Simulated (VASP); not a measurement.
A run of VASP 6.6.1 is set up as follows.

Contents of INCAR:

```
PREC = Accurate
ENCUT = 520
EDIFF = 1E-6
ISMEAR = 0
SIGMA = 0.15
LREAL = F
LASPH = T
NELM = 80
ALGO = Fast
ISIF = 2
LWAVE = F
LCHARG = F
GGA = PE
NBANDS = 18
```

KPOINTS

```
Automatic mesh
0
Gamma
  14 14 14
```

File POSCAR:

```
InPd
1.0
    3.1895793701      0.0000000000      0.0000000000
    0.0000000000      3.1895793701      0.0000000000
    0.0000000000      0.0000000000      3.5366320477
In Pd
1 1
Direct
   -0.0107680832      0.0000000000      0.0000000000
    0.5116178329      0.5000000000      0.5000000000
```

Potentials or basis: VASP PAW PBE potentials, release 64 (In_d, Pd).

The run is started by

```sh
$ cat potpaw_PBE.64/In_d/POTCAR potpaw_PBE.64/Pd/POTCAR > POTCAR
$ mpirun -np 1 vasp_std > vasp.out
```

**Question.** Estimate the band gap on the k mesh.

**Answer.** Zero (an odd number of electrons rules out a gap without spin polarisation).

**Question.** What does it give for the largest force?

**Answer.** 0.230 eV/Å.

**Question.** Predict the pressure.

**Answer.** 0.7 GPa.

Forces in eV/Å, atoms in the order of the input:
```
In   0.230  0.000  0.000
Pd  -0.230  0.000  0.000
```

Caveat: the cell differs from its parent crystal (atoms displaced along a vibrational mode, the cell strained); spin-orbit coupling is left out, which moves the levels of the heavy elements.

Timing: the PBE single point behind this (2 atoms in its input) took 95 s of wall time on one MPI rank of Intel Xeon 6975P-C (Granite Rapids). The host was shared with other jobs, which can slow a run.
